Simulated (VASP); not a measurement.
Input of a VASP 6.6.1 run:

INCAR

```
PREC = Accurate ; ENCUT = 750
EDIFF = 1E-6 ; ISMEAR = 0
SIGMA = 0.2 ; LREAL = F
LASPH = T ; NELM = 120
ALGO = Normal ; ISIF = 2
LWAVE = F ; LCHARG = T
GGA = PE ; LELF = T
LVHAR = T ; NBANDS = 22
GGA_COMPAT = F
```

KPOINTS

```
regular mesh
0
Gamma
  5 5 3
```

POSCAR

```
Li2ScS2
1.0
    4.0459289743      0.0000000000      0.0000000000
   -2.0229644871      3.5038772736      0.0000000000
    0.0000000000      0.0000000000      6.4838910544
Li Sc S
2 1 2
Direct
    0.3333333333      0.6666666667      0.6790725827
    0.0000000000      0.0000000000      0.9481363357
    0.6666666667      0.3333333333      0.3703008061
    0.6666666667      0.3333333333      0.7633988118
    0.3333333333      0.6666666667      0.2390914737
```

Potentials or basis: VASP PAW PBE potentials, release 64 (Li_sv, Sc_sv, S).

Command:

```sh
$ cat potpaw_PBE.64/Li_sv/POTCAR potpaw_PBE.64/Sc_sv/POTCAR potpaw_PBE.64/S/POTCAR > POTCAR
$ mpirun -np 1 vasp_std > vasp.out
```

(1) Predict the largest force.

(2) Estimate the band gap on the k mesh.

(3) Predict the pressure.

Answers

(1) 0.055 eV/Å.

(2) zero (an odd number of electrons rules out a gap without spin polarisation).

(3) -0.1 GPa.

Run time: the PBE single point behind this (5 atoms in its input) needed 60 s (wall time) on one MPI rank of Intel Xeon 8481C. The host was shared, so the time is rough.
